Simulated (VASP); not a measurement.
Set up this calculation in VASP 6.6.1, as the native input.

```
Task                   : single point
Functional             : PBE
Potentials or basis    : VASP PAW PBE potentials, release 64 (Ra_sv, Cl)
Cutoff                 : 520 eV
k mesh                 : 8 × 8 × 8
Occupations            : gaussian, width 0.05 eV
Spin                   : no spin polarisation
Dipole correction      : no
Further INCAR settings : ALGO = Normal; EDIFF = 1e-06; NBANDS = 19
```

The structure of RaCl2 lies in POSCAR:

```
RaCl2
1.0
    0.0000000000      4.0411565918      4.0411565918
    4.0411565918      0.0000000000      4.0411565918
    4.0411565918      4.0411565918      0.0000000000
Ra Cl
1 2
Direct
    0.0000000000      0.0000000000      0.0000000000
    0.2500000000      0.2500000000      0.2500000000
    0.7500000000      0.7500000000      0.7500000000
```

These files were run (other wordings do the same):

INCAR

```
PREC = Accurate
ENCUT = 520
EDIFF = 1E-6
ISMEAR = 0
SIGMA = 0.05
LREAL = False
LASPH = True
NELM = 60
ALGO = Normal
ISIF = 2
LWAVE = False
LCHARG = False
GGA = PE
NBANDS = 19
```

KPOINTS

```
regular mesh
0
Gamma
  8 8 8
```

Potentials or basis: VASP PAW PBE potentials, release 64 (Ra_sv, Cl).

Command:

```sh
$ cat potpaw_PBE.64/Ra_sv/POTCAR potpaw_PBE.64/Cl/POTCAR > POTCAR
$ mpirun -np 1 vasp_std > vasp.out
```

It gave:

| Quantity | Value |
| --- | --- |
| Pressure | -3.4 GPa |
| Band gap on the k mesh | 4.43 eV (least direct gap 4.52 eV) |

Caveat: the cell stands under tension; spin-orbit coupling is left out, which moves the levels of the heavy elements.

Wall time 110 s on 1 thread of Intel(R) Xeon(R) Platinum 8488C (Sapphire Rapids) (shared host), peak memory 0.36 GiB.
